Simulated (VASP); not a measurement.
A run of VASP 6.6.1:

File POSCAR:

```
La4MgTi3O12
1.0
    5.5973434570      0.0000000000      0.0000000000
   -0.0165716647      5.6585279861      0.0000000000
   -0.0001643715     -0.0153610930      7.9359403172
La Mg Ti O
4 1 3 12
Direct
    0.0066570000      0.0386040000      0.2534770000
    0.4925810000      0.5434140000      0.2540440000
    0.5074190000      0.4565860000      0.7459560000
    0.9933430000      0.9613960000      0.7465230000
    0.5000000000      0.0000000000      0.5000000000
    0.0000000000      0.5000000000      0.0000000000
    0.0000000000      0.5000000000      0.5000000000
    0.5000000000      0.0000000000      0.0000000000
    0.0761500000      0.5178650000      0.7485820000
    0.2159240000      0.7846050000      0.0400040000
    0.1988630000      0.7891040000      0.4572510000
    0.2864440000      0.2847560000      0.0422140000
    0.2895390000      0.3022620000      0.4590180000
    0.4182420000      0.0223210000      0.7548350000
    0.5817580000      0.9776790000      0.2451650000
    0.7104610000      0.6977380000      0.5409820000
    0.7135560000      0.7152440000      0.9577860000
    0.8011370000      0.2108960000      0.5427490000
    0.7840760000      0.2153950000      0.9599960000
    0.9238500000      0.4821350000      0.2514180000
```

Contents of INCAR.step1:

```
PREC     = Accurate       # precision mode
ENCUT    = 520            # plane-wave cutoff, eV
ISMEAR   = -1             # smearing method
SIGMA    = 0.05           # smearing width, eV
LREAL    = Auto         
LASPH    = T              # aspherical terms in the spheres
NELM     = 60             # most SCF steps
NBANDS   = 93             # bands
GGA      = PE             # functional
ALGO     = Normal         # electronic algorithm
EDIFF    = 1E-4           # SCF threshold, eV
LWAVE    = T              # write WAVECAR
LCHARG   = F              # write CHGCAR
KPAR     = 4
```

The input INCAR.step2:

```
PREC     = Accurate       # precision mode
ENCUT    = 520            # plane-wave cutoff, eV
EDIFF    = 1E-8           # SCF threshold, eV
ISMEAR   = -1             # smearing method
SIGMA    = 0.05           # smearing width, eV
LREAL    = Auto         
LASPH    = T              # aspherical terms in the spheres
NELM     = 60             # most SCF steps
ALGO     = Normal         # electronic algorithm
ISIF     = 2              # what is computed and relaxed
LWAVE    = F              # write WAVECAR
LCHARG   = F              # write CHGCAR
METAGGA  = R2SCAN         # meta-GGA
LMIXTAU  = T            
LEFG     = T            
NBANDS   = 93             # bands
ISTART   = 1            
KPAR     = 4
```

KPOINTS

```
regular mesh
0
Gamma
  6 6 4
```

Potentials or basis: VASP PAW PBE potentials, release 64 (La, Mg, Ti_sv, O).

Run with:

```bash
$ cat potpaw_PBE.64/La/POTCAR potpaw_PBE.64/Mg/POTCAR potpaw_PBE.64/Ti_sv/POTCAR potpaw_PBE.64/O/POTCAR > POTCAR
$ cp INCAR.step1 INCAR
$ mpirun -np 4 vasp_std > vasp.out
$ cp INCAR.step2 INCAR
$ mpirun -np 4 vasp_std > vasp.out
```

Hardware: 4 MPI ranks on Intel(R) Xeon(R) 6975P-C (Granite Rapids) (shared host).

How long does it take, and how much memory?

Run time: 56 min on 4 MPI ranks on Intel(R) Xeon(R) 6975P-C (Granite Rapids), with other jobs on the host, peak memory 1.1 GiB a rank. Counts: k points 76.
